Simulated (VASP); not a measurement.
# Co (Fd-3m) in VASP: a series of runs

Co is run at these levels: PBEsol; tasks: single point.

All numbers are computed with VASP 6.6.1; they aren't measurements. Logs are shortened: lines on timing, memory, paths and dates and some standing lists are left out, and cuts for length are marked.

## Step 1: The cell of the first run

It takes space group Fd-3m (No. 227, cubic). The conventional cell has a = 4.627 Å, b = 4.627 Å, c = 4.627 Å, α = 90.00°, β = 90.00°, γ = 90.00°. Within 2.7 Å of Co (site symmetry -43m) lie 4 Co at 2.00 Å.

## Step 2: Single point, PBEsol, collinear spin, ferromagnetic start

INCAR

```
SYSTEM = Co
ALGO = Fast ; EDIFF = 1E-6
ENCUT = 520 ; GGA = PS
ISIF = 2 ; ISMEAR = 0
ISPIN = 2 ; LASPH = .TRUE.
LCHARG = .FALSE. ; LMAXMIX = 4
LORBIT = 11 ; LREAL = .FALSE.
LWAVE = .FALSE. ; MAGMOM = 3 3
NBANDS = 20 ; NELM = 150
PREC = Accurate ; SIGMA = 0.1
```

KPOINTS

```
k-points
0
G
  6 6 6
  0 0 0
```

POSCAR

```
Co
1.0
    0.0000000000      2.3137151500      2.3137151500
    2.3137151500      0.0000000000      2.3137151500
    2.3137151500      2.3137151500      0.0000000000
Co
2
Direct
    0.5000000000      0.5000000000      0.5000000000
    0.7500000000      0.7500000000      0.7500000000
```

Potentials or basis: VASP PAW PBE potentials, release 64 (Co).

The run is started by

```bash
$ cat potpaw_PBE.64/Co/POTCAR > POTCAR
$ mpirun -np 1 vasp_std > vasp.out
```

OUTCAR:

```text
SYSTEM = Co
   EDIFF = 1E-6
   ENCUT = 520
   GGA = PS
   ISIF = 2
   ISMEAR = 0
   ISPIN = 2
   LASPH = .TRUE.
   LORBIT = 11
   LREAL = .FALSE.
   NELM = 150
   PREC = Accurate

 ion  position               nearest neighbor table
   1  0.500  0.500  0.500-   2 2.00   2 2.00   2 2.00   2 2.00
   2  0.750  0.750  0.750-   1 2.00   1 2.00   1 2.00   1 2.00

  LATTYP: Found a face centered cubic cell.
 ALAT       =     4.6274303000

  Lattice vectors:

 A1 = (   0.0000000000,   2.3137151500,   2.3137151500)
 A2 = (   2.3137151500,   0.0000000000,   2.3137151500)
 A3 = (   2.3137151500,   2.3137151500,   0.0000000000)

Analysis of symmetry for initial positions (statically):
=====================================================================
 Subroutine PRICEL returns:
 Original cell was already a primitive cell.

 Routine SETGRP: Setting up the symmetry group for a
 face centered cubic supercell.

 Subroutine GETGRP returns: Found 48 space group operations
 (whereof 24 operations were pure point group operations)
 out of a pool of 48 trial point group operations.

The static configuration has the point symmetry T_d .
 The point group associated with its full space group is O_h .

Analysis of symmetry for dynamics (positions and initial velocities):
=====================================================================
 Subroutine PRICEL returns:
 Original cell was already a primitive cell.

 Routine SETGRP: Setting up the symmetry group for a
 face centered cubic supercell.

 Subroutine GETGRP returns: Found 48 space group operations
 (whereof 24 operations were pure point group operations)
 out of a pool of 48 trial point group operations.

The dynamic configuration has the point symmetry T_d .
 The point group associated with its full space group is O_h .

Analysis of structural, dynamic, and magnetic symmetry:
=====================================================================
 Subroutine PRICEL returns:
 Original cell was already a primitive cell.

 Routine SETGRP: Setting up the symmetry group for a
 face centered cubic supercell.

 Subroutine GETGRP returns: Found 48 space group operations
 (whereof 24 operations were pure point group operations)
 out of a pool of 48 trial point group operations.

The overall configuration has the point symmetry T_d .
 The point group associated with its full space group is O_h .

 Subroutine INISYM returns: Found 48 space group operations
 (whereof 24 operations are pure point group operations),
 and found     1 'primitive' translations

----------------------------------------------------------------------------------------

                                     Primitive cell

  volume of cell :      24.7719

  direct lattice vectors                    reciprocal lattice vectors
     0.000000000  2.313715150  2.313715150    -0.216102661  0.216102661  0.216102661
     2.313715150  0.000000000  2.313715150     0.216102661 -0.216102661  0.216102661
     2.313715150  2.313715150  0.000000000     0.216102661  0.216102661 -0.216102661

  length of vectors
     3.272087345  3.272087345  3.272087345     0.374300788  0.374300788  0.374300788

  position of ions in fractional coordinates (direct lattice)
     0.500000000  0.500000000  0.500000000
     0.750000000  0.750000000  0.750000000

  ion indices of the primitive-cell ions
   primitive index   ion index
                 1           1
                 2           2

----------------------------------------------------------------------------------------

 KPOINTS: k-points

Automatic generation of k-mesh.
 Grid dimensions read from file:
 generate k-points for:    6    6    6

 Generating k-lattice:

  Cartesian coordinates                     Fractional coordinates (reciprocal lattice)
    -0.036017110  0.036017110  0.036017110     0.166666667  0.000000000  0.000000000
     0.036017110 -0.036017110  0.036017110     0.000000000  0.166666667  0.000000000
     0.036017110  0.036017110 -0.036017110     0.000000000  0.000000000  0.166666667

  Length of vectors
     0.062383465  0.062383465  0.062383465

  Shift w.r.t. Gamma in fractional coordinates (k-lattice)
     0.000000000  0.000000000  0.000000000

 Subroutine IBZKPT returns following result:
 ===========================================

 Found     16 irreducible k-points:

 Following reciprocal coordinates:
            Coordinates               Weight
  0.000000  0.000000  0.000000      1.000000
  0.166667  0.000000  0.000000      8.000000
  0.333333  0.000000  0.000000      8.000000
  0.500000  0.000000  0.000000      4.000000
  0.166667  0.166667  0.000000      6.000000
  0.333333  0.166667  0.000000     24.000000
[... 8 lines left out ...]
 -0.333333  0.333333  0.166667     24.000000
 -0.333333  0.500000  0.166667     12.000000
   k-points           NKPTS =     16   k-points in BZ     NKDIM =     16   number of bands    NBANDS=     20
   number of dos      NEDOS =    301   number of ions     NIONS =      2
   total plane-waves  NPLWV =  13824
   dimension x,y,z NGX =    24 NGY =   24 NGZ =   24
   dimension x,y,z NGXF=    48 NGYF=   48 NGZF=   48
   ions per type =               2
   NGX,Y,Z   is equivalent  to a cutoff of  12.19, 12.19, 12.19 a.u.
   NGXF,Y,Z  is equivalent  to a cutoff of  24.39, 24.39, 24.39 a.u.
 SYSTEM =  Co
   PREC   = accura    normal or accurate (medium, high low for compatibility)
   ISTART =      0    job   : 0-new  1-cont  2-samecut
   ICHARG =      2    charge: 1-file 2-atom 10-const
   ISPIN  =      2    spin polarized calculation?
   LNONCOLLINEAR =      F non collinear calculations
   LSORBIT =      F    spin-orbit coupling
   LASPH  =      T    aspherical Exc in radial PAW
   ENCUT  =  520.0 eV  38.22 Ry    6.18 a.u.   6.08  6.08  6.08*2*pi/ulx,y,z
   NELM   =    150;   NELMIN=  2; NELMDL= -5     # of ELM steps
   EDIFF  = 0.1E-05   stopping-criterion for ELM
   LREAL  =      F    real-space projection
   EDIFFG = 0.1E-04   stopping-criterion for IOM
   NSW    =      0    number of steps for IOM
   IBRION =     -1    ionic relax: 0-MD 1-quasi-New 2-CG
   NFREE  =      0    steps in history (QN), initial steepest desc. (CG)
   ISIF   =      2    stress and relaxation
   ISYM   =      2    0-nonsym 1-usesym 2-fastsym
   POTIM  = 0.5000    time-step for ionic-motion
   TEBEG  =    0.0;   TEEND  =   0.0 temperature during run
   PSTRESS=    0.0 pullay stress
   NELECT =      18.0000    total number of electrons
   NUPDOWN=      -1.0000    fix difference up-down
   EMIN   =  10.00;   EMAX   =-10.00  energy-range for DOS
   EFERMI =   0.00;   METHOD = LEGACY
   ISMEAR =     0;   SIGMA  =   0.10  broadening in eV -4-tet -1-fermi 0-gaus
   EFERMI_NEDOS =   21; number of points for ismear=-14 and -15
   IALGO  =     68    algorithm
   IMIX   =      4    mixing-type and parameters
     AMIX     =   0.40;   BMIX     =  1.00
     AMIX_MAG =   1.60;   BMIX_MAG =  1.00
  volume/ion in A,a.u.               =      12.39        83.58
  Fermi-wavevector in a.u.,A,eV,Ry     =   1.471790  2.781279 29.472465  2.166165
  Thomas-Fermi vector in A             =   2.586883
   LORBIT       =     11    0 simple, 1 ext, 2 COOP (PROOUT), +10 PAW based schemes
   GGA     = PS    functional components
   LHFCALC =     F    Hartree Fock is set to
   AEXX    =    0.0000 exact exchange contribution
   IVDW    =     0    specifies the selected vdW correction
   LEPSILON=     F    determine dielectric tensor
   LRPA    =     F    only Hartree local field effects (RPA)
 spin polarized calculation
 RMM-DIIS sequential band-by-band and
 Gauss-broadening in eV      SIGMA  =   0.10
  energy-cutoff  :      520.00
  volume of cell :       24.77
 maximum number of plane-waves:       692
   NGX = 13   NGY = 13   NGZ = 13

 number of electron      17.9999981 magnetization       0.0034697

 Free energy of the ion-electron system (eV)
  ---------------------------------------------------
  ext. energy  EPLUGINS =         0.00000000
  ---------------------------------------------------
  free energy    TOTEN  =       -12.43427387 eV

  energy without entropy =      -12.42151297  energy(sigma->0) =      -12.42789342

 E-fermi :   8.5117     XC(G=0): -12.5236

 val. band max:        8.4316171315   @ k =   0.5000   0.3333   0.1667
 cond. band min:       8.5522262972   @ k =  -0.1667   0.1667   0.0000
 fundamental gap:      0.1206091657
 Fermi energy:         8.5117379446

 spin component 1

 k-point     1 :       0.0000    0.0000    0.0000
  band No.  band energies     occupation
      1       0.5022      1.00000
      2       4.6020      1.00000
      3       4.6020      1.00000
      4       4.9220      1.00000
      5       4.9220      1.00000
      6       4.9220      1.00000
[... 12 lines left out ...]
     19      26.6695      0.00000
     20      28.2043      0.00000

 k-point     2 :       0.1667    0.0000    0.0000
  band No.  band energies     occupation
      1       1.1238      1.00000
      2       4.4141      1.00000
      3       4.4141      1.00000
      4       4.9697      1.00000
      5       5.2418      1.00000
      6       5.2418      1.00000
[... 12 lines left out ...]
     19      26.4943      0.00000
     20      26.9226      0.00000
[... 280 lines left out ...]
      2       3.9245      1.00000
      3       5.1237      1.00000
      4       5.3547      1.00000
      5       5.5575      1.00000
      6       5.9593      1.00000
[... 12 lines left out ...]
     19      31.9680      0.00000
     20      34.2482      0.00000

 k-point    16 :      -0.3333    0.5000    0.1667
  band No.  band energies     occupation
      1       3.7237      1.00000
      2       3.7237      1.00000
      3       5.2819      1.00000
      4       5.2819      1.00000
      5       6.0986      1.00000
      6       6.0986      1.00000
[... 12 lines left out ...]
     19      37.2287      0.00000
     20      37.3736      0.00000
 Fermi energy:         8.5117379446

 spin component 2

 k-point     1 :       0.0000    0.0000    0.0000
  band No.  band energies     occupation
      1       0.5022      1.00000
      2       4.6037      1.00000
      3       4.6037      1.00000
      4       4.9235      1.00000
      5       4.9235      1.00000
      6       4.9235      1.00000
[... 12 lines left out ...]
     19      26.6694      0.00000
     20      28.2044      0.00000

 k-point     2 :       0.1667    0.0000    0.0000
  band No.  band energies     occupation
      1       1.1238      1.00000
      2       4.4156      1.00000
      3       4.4156      1.00000
      4       4.9712      1.00000
      5       5.2435      1.00000
      6       5.2435      1.00000
[... 12 lines left out ...]
     19      26.4946      0.00000
     20      26.9228      0.00000
[... 281 lines left out ...]
      3       5.1253      1.00000
      4       5.3558      1.00000
      5       5.5591      1.00000
      6       5.9608      1.00000
[... 12 lines left out ...]
     19      31.9681      0.00000
     20      34.2487      0.00000

 k-point    16 :      -0.3333    0.5000    0.1667
  band No.  band energies     occupation
      1       3.7250      1.00000
      2       3.7250      1.00000
      3       5.2835      1.00000
      4       5.2835      1.00000
      5       6.1000      1.00000
      6       6.1000      1.00000
[... 12 lines left out ...]
     19      37.2021      0.00000
     20      37.5453      0.00000

------------------------ aborting loop because EDIFF is reached ----------------------------------------

  FORCE on cell =-STRESS in cart. coord.  units (eV):
  Direction    XX          YY          ZZ          XY          YZ          ZX
  --------------------------------------------------------------------------------------
  -------------------------------------------------------------------------------------
  Total        3.8288537      3.8288537      3.8288537      0.0000000     -0.0000000      0.0000000
  in kB      247.6393661    247.6393661    247.6393661      0.0000000     -0.0000000      0.0000000
  external PRESSURE =     247.6393661 kB  Pullay stress =       0.0000000 kB

 VOLUME and BASIS-vectors are now :
 -----------------------------------------------------------------------------
  energy-cutoff  :      520.00
  volume of cell :       24.77
      direct lattice vectors                 reciprocal lattice vectors
     0.000000000  2.313715150  2.313715150    -0.216102661  0.216102661  0.216102661
     2.313715150  0.000000000  2.313715150     0.216102661 -0.216102661  0.216102661
     2.313715150  2.313715150  0.000000000     0.216102661  0.216102661 -0.216102661

 POSITION                                       TOTAL-FORCE (eV/Angst)
 -----------------------------------------------------------------------------------
      2.31372      2.31372      2.31372        -0.000000      0.000000      0.000000
      3.47057      3.47057      3.47057         0.000000     -0.000000     -0.000000
 -----------------------------------------------------------------------------------
    total drift:                               -0.000000      0.000000      0.000000

  FREE ENERGIE OF THE ION-ELECTRON SYSTEM (eV)
  ---------------------------------------------------
  free  energy   TOTEN  =       -12.4342738720 eV

  energy  without entropy=      -12.4215129743  energy(sigma->0) =      -12.42789342

 total charge

# of ion       s       p       d       tot
------------------------------------------
    1        0.624   0.534   7.506   8.665
    2        0.624   0.534   7.506   8.665
--------------------------------------------------
tot          1.248   1.069  15.013  17.329

 magnetization (x)

# of ion       s       p       d       tot
------------------------------------------
    1       -0.000  -0.000   0.001   0.001
    2       -0.000  -0.000   0.001   0.001
--------------------------------------------------
tot         -0.000  -0.000   0.003   0.002
```

It took 11 s on 1 thread of Intel Xeon 6975P-C (Granite Rapids), shared host; peak memory 0.15 GiB.

What came out:

```yaml
Free_energy: -12.4343 eV
Pressure: 24.8 GPa
Band_gap_on_the_k_mesh: zero (filled and empty bands overlap)
Net_moment: 0.00 μB per cell
Valence_electrons_inside_the_program's_atomic_spheres: Co 8.66
```

Caveat: the k points lie up to 0.39 Å⁻¹ apart; the starting moments collapsed, and a magnetic state may lie lower; the PAW data sets were made with another functional, which shifts forces and pressure a little.

## Step 3: Single point, PBEsol

This run uses another cell than the first one, of 14.20 Å³/atom, 1.146 times its volume.

INCAR

```
  PREC = Accurate
  ENCUT = 520
  EDIFF = 1E-6
  ISMEAR = 0
  SIGMA = 0.1
  LREAL = F
  LASPH = T
  NELM = 80
  ALGO = Normal
  ISIF = 2
  LWAVE = F
  LCHARG = F
  GGA = PS
  NBANDS = 16
```

KPOINTS

```
regular mesh
0
Gamma
  20 20 20
```

POSCAR

```
Co
1.0
    0.0000000000      2.4212905542      2.4212905542
    2.4212905542      0.0000000000      2.4212905542
    2.4212905542      2.4212905542      0.0000000000
Co
2
Direct
    0.0000000000      0.0000000000      0.0000000000
    0.2500000000      0.2500000000      0.2500000000
```

Potentials or basis: VASP PAW PBE potentials, release 64 (Co).

The run is started by

```bash
$ cat potpaw_PBE.64/Co/POTCAR > POTCAR
$ mpirun -np 1 vasp_std > vasp.out
```

Wall time 57 s (1 thread of Intel Xeon 6975P-C (Granite Rapids), shared host); peak memory 0.23 GiB.

The run converged. Its results:

- Free energy: -12.6474 eV
- Pressure: -1.4 GPa
- Band gap on the k mesh: zero (band 9 reaches 7.19 eV, above the bottom of band 10 at 6.31 eV)

Levels at points of the mesh, in eV from the Fermi level:
```tsv
k point	band 5	band 6	band 7	band 8	band 9	band 10	band 11	band 12	band 13	band 14
(0.00, 0.00, 0.00)	-3.05	-3.05	-1.13	-1.13	-1.13	0.31	0.31	13.72	13.72	13.72
(0.50, 0.00, 0.00)	-3.06	-3.06	-1.62	-0.63	-0.63	0.08	0.08	1.55	10.06	10.06
(0.50, 0.50, 0.00)	-2.10	-2.10	-1.42	-1.42	0.26	0.26	1.93	1.93	4.99	4.99
```

Caveat: the PAW data sets were made with another functional, which shifts forces and pressure a little; the run has no spin polarisation. Spin polarisation is off, so any magnetic state and its effect on volume and gap are missing.
